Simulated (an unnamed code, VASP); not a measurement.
## TiCo in VASP and in the unnamed code

```
Co Ti
1.0
     2.98522    0.00000    0.00000
     0.00000    2.98522    0.00000
     0.00000    0.00000    2.98603
Co Ti
1 1
Direct
  0.00000 0.00000 0.00000
  0.50000 0.50000 0.50000
```

Alike in both runs: functional PBE; k mesh 14 × 14 × 14; occupations gaussian, width 0.1 eV; collinear spin.

The unnamed code relaxed the structure, and its values are those at the end. VASP's run is a single point on that final structure, the one shown.

|  | VASP | unnamed code |
| --- | --- | --- |
| version | VASP 6.6.1 | unnamed code |
| potentials or method | VASP PAW PBE potentials, release 64 (Co, Ti_sv) | scalar-relativistic, plane waves, PAW |
| plane-wave cutoff (eV) | 600 | 420 |
| valence electrons in the cell | 21 | 29 |

VASP gave:

| Property | Result |
| --- | --- |
| gap on the k mesh at the Fermi level (eV) | none |
| pressure (GPa) | -0.5 |
| net moment per atom (μB) | 0.44 |
| size of the moment on the site where the two differ most (μB) | 0.95 |

Problem. What did the unnamed code give for the same quantities?

Solution. gap on the k mesh at the Fermi level (eV): none; pressure (GPa): 0.0; net moment per atom (μB): 0.44; size of the moment on the site where the two differ most (μB): 0.99.

Site moments also hang on the region over which each program counts them. A gap of «none» marks a metal or a gap that the smearing closes. VASP's potentials hold 21 valence electrons a cell and the unnamed code's 29, so a difference there can come from the potentials and not from the codes.

Time and hardware:

|  | VASP | unnamed code |
| --- | --- | --- |
| wall time | not given | 68 s |
| run on | 1 core | 1 thread |
| processor | Intel Xeon 8259CL | Intel Xeon Platinum 8488C (Sapphire Rapids) |
| launch command | `mpirun -np 1 vasp_std > vasp.out` | `dft run input.yaml --threads 1 --pin off --max-ram 2560MiB --backend cpu --events-out ev --progress --plain --runs-dir out` |

Each time is that of a single run on a shared host, so it is rough. The unnamed code's time covers its whole relaxation, of 4 steps. The unnamed code was a development build.
